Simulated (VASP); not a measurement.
A run of VASP 6.6.1 is set up as follows.

File INCAR:

```
ALGO = Normal ; DIPOL = 0.5 0.5 0.359
EDIFF = 1E-6 ; ENCUT = 400
GGA = PE ; GGA_COMPAT = F
IDIPOL = 3 ; ISIF = 2
ISMEAR = 0 ; IVDW = 12
LASPH = T ; LCHARG = F
LDIPOL = T ; LREAL = F
LWAVE = F ; NBANDS = 26
NELM = 120 ; NELMDL = -8
PREC = Accurate ; SIGMA = 0.05
```

KPOINTS

```
k-points
0
Gamma
  6 6 1
```

POSCAR

```
InSb
1.0
    4.6453220953      0.0000000000      0.0000000000
   -2.3226610477      4.0229669433      0.0000000000
    0.0000000000      0.0000000000     19.0491157136
In Sb
2 2
Direct
    0.3333333333      0.6666666667      0.2809204139
    0.0000000000      1.0000000000      0.4814022370
    0.6666666667      0.3333333333      0.2362314381
    0.3333333333      0.6666666667      0.4386596988
```

Potentials or basis: VASP PAW PBE potentials, release 64 (In_d, Sb).

Launch:

```bash
$ cat potpaw_PBE.64/In_d/POTCAR potpaw_PBE.64/Sb/POTCAR > POTCAR
$ mpirun -np 1 vasp_std > vasp.out
```

Question: What does it give for the largest force?

Answer: 0.009 eV/Å.

Question: What does it give for the band gap on the k mesh?

Answer: 0.11 eV.

Forces in eV/Å, atoms in the order of the input:
```
In   0.000  0.000  0.006
In   0.000  0.000  0.005
Sb   0.000  0.000 -0.001
Sb   0.000  0.000 -0.009
```

Caveat: semilocal functionals underestimate gaps, and a narrow one can read as zero; spin-orbit coupling is left out, which moves the levels of the heavy elements.

The PBE+D3(BJ) single point behind this (4 atoms in its input) took 2.4 min (wall time) on one MPI rank of Intel Xeon (Emerald Rapids). The host was shared, so the time is rough.
